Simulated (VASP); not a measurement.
Runs of VASP 6.6.1 on Sn. The structure is that of space group Fd-3m (No. 227), or close to it. The cells are those of the table. This isn't the form of Sn at room conditions, which is tetragonal (white tin).

```tsv
task	cell	k mesh	cutoff (eV)	gap on the mesh (eV)	pressure (GPa)
single point	a = 4.708 Å, angles 60.0°, 2 atoms	14 × 14 × 14	520	none	(b)
single point	a = 4.644 Å, angles 60.0°, 2 atoms	14 × 14 × 14	520	none	1.5
single point	a = 4.770 Å, angles 60.0°, 2 atoms	14 × 14 × 14	520	none	-1.3
single point	a = 4.579 Å, angles 60.0°, 2 atoms	14 × 14 × 14	520	none	(a)
single point	a = 4.708 Å, angles 60.0°, 2 atoms	9 × 9 × 9	520	none	0.0
relaxation of cell and atoms	relaxed from a = 4.590 Å, angles 60.0°, 2 atoms	9 × 9 × 9	600	none	0.0
single point	a = 4.511 Å, angles 60.0°, 2 atoms	14 × 14 × 14	520	none	6.1
```

Alike in all rows: level PBE; potentials or basis VASP PAW PBE potentials, release 64 (Sn_d); no spin polarisation; smearing fermi-dirac 0.1 eV.

Task: Fill in the values left out.

Result: (a) 3.5; (b) -0.1.

Caveats: spin-orbit coupling is left out, which moves the levels of the heavy elements; the cell stands under pressure (at least some runs).

A k mesh can miss the band edges, and the runs leave out spin-orbit coupling on Sn.

A gap of «none» marks levels without a gap at the run's occupations.

Wall-clock times with 2 atoms in the input: PBE cell relaxation, 1.9 min; PBE single point (6 runs), 48 s to 2.4 min each. They ran on one MPI rank of AMD EPYC 7R13 (Zen 3). Launch command: `mpirun -np 1 vasp_std > vasp.out`. Each time covers all that its run computed. The hosts were shared, so the times are rough.
